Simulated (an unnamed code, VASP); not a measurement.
## Te in VASP and in the unnamed code

The input INCAR:

```
PREC = Accurate
ENCUT = 600
EDIFF = 1E-6
ISMEAR = 0
SIGMA = 0.1
LREAL = F
LASPH = T
NELM = 60
ALGO = Normal
ISIF = 3
LWAVE = F
LCHARG = F
GGA = PE
IBRION = 2
NSW = 100
EDIFFG = -0.01
```

KPOINTS

```
Automatic mesh
0
Gamma
  6 6 12
```

File POSCAR:

```
Te
1.0
    8.5726322633      0.0000000000      0.0000000000
   -4.2863161316      7.4241173173      0.0000000000
    0.0000000000      0.0000000000      3.2989795570
Te
6
Direct
    0.2082561227      0.4165122454      0.0000000000
    0.5834877546      0.7917438773      0.0000000000
    0.2082561227      0.7917438773      0.0000000000
    0.7917438773      0.5834877546      0.0000000000
    0.4165122454      0.2082561227      0.0000000000
    0.7917438773      0.2082561227      0.0000000000
```

Input for the unnamed code:

```yaml
crystal:
  lattice:
    - [8.5726322633, 0.0, 0.0]
    - [-4.2863161316, 7.4241173173, 0.0]
    - [0.0, 0.0, 3.298979557]
  atoms:
    - { symbol: Te, position: [0.2082561227, 0.4165122454, 0.0] }
    - { symbol: Te, position: [0.5834877546, 0.7917438773, 0.0] }
    - { symbol: Te, position: [0.2082561227, 0.7917438773, 0.0] }
    - { symbol: Te, position: [0.7917438773, 0.5834877546, 0.0] }
    - { symbol: Te, position: [0.4165122454, 0.2082561227, 0.0] }
    - { symbol: Te, position: [0.7917438773, 0.2082561227, 0.0] }
basis:
  ecutwfc: 420
kpoints:
  mp_grid: { grid: [6, 6, 12] }
hamiltonian:
  xc: pbe
scf:
  occupations: { method: gaussian, width: 0.1 }
output:
  forces: true
  stress: true
  eigenvalues: true
relax:
  adjacent_minimum: "off"
  f_tol: 0.01
  max_steps: 80
  cell: { stress_tol: 0.05 }
```

Alike in both runs: task relaxation of cell and atoms; functional PBE; k mesh 6 × 6 × 12; occupations gaussian, width 0.1 eV; no spin polarisation.

|  | VASP | unnamed code |
| --- | --- | --- |
| version | VASP 6.6.1 | unnamed code |
| potentials or method | VASP PAW PBE potentials, release 64 (Te) | scalar-relativistic, plane waves, PAW |
| plane-wave cutoff (eV) | 600 | 420 |
| valence electrons in the cell | 36 | 96 |

|  | VASP | unnamed code | unnamed code less VASP |
| --- | --- | --- | --- |
| gap on the k mesh at the Fermi level, each at its own relaxed structure (eV) | none | none | - |
| relaxed volume (Å³/atom) | 35.19 | 35.22 | +0.033 |
| relaxed length of the cell vector where the two differ most in proportion (Å) | 3.150 | 3.151 | +0.0010 |

A gap of «none» marks a metal or a gap that the smearing closes. VASP's potentials hold 36 valence electrons a cell and the unnamed code's 96, so a difference there can come from the potentials and not from the codes.

Spin-orbit coupling is off throughout.

How long it took:

|  | VASP | unnamed code |
| --- | --- | --- |
| wall time | not given | 8.5 min |
| run on | 1 core | 1 thread |
| processor | Intel Xeon 8259CL | Arm Neoverse N1 |
| launch command | `mpirun -np 1 vasp_std > vasp.out` | `dft run input.yaml --threads 1 --pin off --max-ram 2560MiB --backend cpu --events-out ev --progress --plain --runs-dir out` |

Each time is that of a single run on a shared host, so it is rough. The unnamed code's time covers its whole relaxation, of 7 steps. The unnamed code was a development build. These times show the scale of the cost.
